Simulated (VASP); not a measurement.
A run of VASP 6.6.1:

INCAR

```
SYSTEM = AlCu4
PREC = Accurate
ENCUT = 520
EDIFF = 1E-6
ISMEAR = 0
SIGMA = 0.1
LREAL = Auto
LASPH = .True.
NELM = 100
ALGO = Fast
ISIF = 2
LWAVE = .False.
LCHARG = .False.
GGA = PS
NBANDS = 110
```

File KPOINTS:

```
regular mesh
0
Gamma
  6 6 6
  0 0 0
```

POSCAR

```
AlCu4
1.0
    6.3467587117      0.0000000000      0.0000000000
    0.0000000000      6.3467587117      0.0000000000
    0.0000000000      0.0000000000      6.3467587117
Al Cu
4 16
Direct
    0.4399674556      0.9399674556      0.5600325444
    0.9399674556      0.5600325444      0.4399674556
    0.5600325444      0.4399674556      0.9399674556
    0.0600325444      0.0600325444      0.0600325444
    0.8083136012      0.3083136012      0.1916863988
    0.3083136012      0.1916863988      0.8083136012
    0.1916863988      0.8083136012      0.3083136012
    0.6916863988      0.6916863988      0.6916863988
    0.0475909994      0.8754870271      0.7002640396
    0.2997359604      0.5475909994      0.6245129729
    0.3754870271      0.7997359604      0.9524090006
    0.5475909994      0.6245129729      0.2997359604
    0.7997359604      0.9524090006      0.3754870271
    0.8754870271      0.7002640396      0.0475909994
    0.9524090006      0.3754870271      0.7997359604
    0.7002640396      0.0475909994      0.8754870271
    0.6245129729      0.2997359604      0.5475909994
    0.4524090006      0.1245129729      0.2002640396
    0.2002640396      0.4524090006      0.1245129729
    0.1245129729      0.2002640396      0.4524090006
```

Potentials or basis: VASP PAW PBE potentials, release 64 (Al, Cu).

Command:

```sh
$ cat potpaw_PBE.64/Al/POTCAR potpaw_PBE.64/Cu/POTCAR > POTCAR
$ mpirun -np 1 vasp_std > vasp.out
```

Hardware: 1 thread of Intel Xeon 8481C (shared host).

How long does it take, and how much memory?

Wall time 19 min on 1 thread of Intel Xeon 8481C, with other jobs on the host, peak memory 0.59 GiB. Counts: scf iterations 17, k points 24.
